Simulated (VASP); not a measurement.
Crystal: IrRu2.

```xyz
6
Lattice="2.7540 0.0000 0.0000 -1.3770 2.3851 0.0000 0.0000 0.0000 12.8498" Properties=species:S:1:pos:R:3 pbc="T T T"
Ru    0.0000    1.5901   11.7861
Ru    0.0000    1.5901    3.1690
Ru    1.3770    0.7950    1.0637
Ru    1.3770    0.7950    9.6808
Ir    0.0000    1.5901    7.5417
Ir    1.3770    0.7950    5.3081
```

| Quantity | Value |
| --- | --- |
| Program | VASP 6.6.1 |
| Task | relaxation of cell and atoms |
| Functional | PBE |
| Potentials or basis | VASP PAW PBE potentials, release 64 (Ru_pv, Ir) |
| Cutoff | 600 eV |
| k mesh | 18 × 18 × 4 |
| Occupations | gaussian, width 0.1 eV |
| Spin | no spin polarisation |

At the start: pressure -0.6 GPa; volume 14.07 Å³/atom.

Problem. Where does the relaxation end?

Solution. Over 9 steps the energy falls by 6.6 meV/atom and the volume is 14.02 Å³/atom (-0.3 %); space group P-3m1 (No. 164, to 0.1 Å) before and after.

The path:
```tsv
step	energy change (eV)	largest force (eV/Å)	pressure (GPa)	volume (Å³)
1	0.0000	0.1352	-0.61	84.41
2	-0.0127	0.1344	1.55	83.71
3	-0.0379	0.0808	0.44	84.02
4	-0.0379	0.0820	0.47	84.01
5	-0.0377	0.0417	-1.23	84.45
6	-0.0385	0.0629	-0.32	84.21
7	-0.0393	0.0264	-0.05	84.15
8	-0.0394	0.0189	-0.01	84.13
9	-0.0394	0.0030	0.04	84.12
```

Final structure:
```yaml
crystal:
  lattice:
    - [2.73053, 0.00000, 0.00000]
    - [-1.36527, 2.36471, 0.00000]
    - [0.00000, 0.00000, 13.02794]
  atoms:
    - { symbol: Ru, position: [0.33333, 0.66667, 0.91757] }
    - { symbol: Ru, position: [0.33333, 0.66667, 0.24571] }
    - { symbol: Ru, position: [0.66667, 0.33333, 0.08243] }
    - { symbol: Ru, position: [0.66667, 0.33333, 0.75429] }
    - { symbol: Ir, position: [0.33333, 0.66667, 0.58739] }
    - { symbol: Ir, position: [0.66667, 0.33333, 0.41261] }
```

Time and hardware: the PBE cell relaxation behind this (6 atoms in its input) took 70 min (wall time) on one MPI rank of virtual AMD Turin. Launch command: `mpirun -np 1 vasp_std > vasp.out`. The host was shared, so the time is rough.
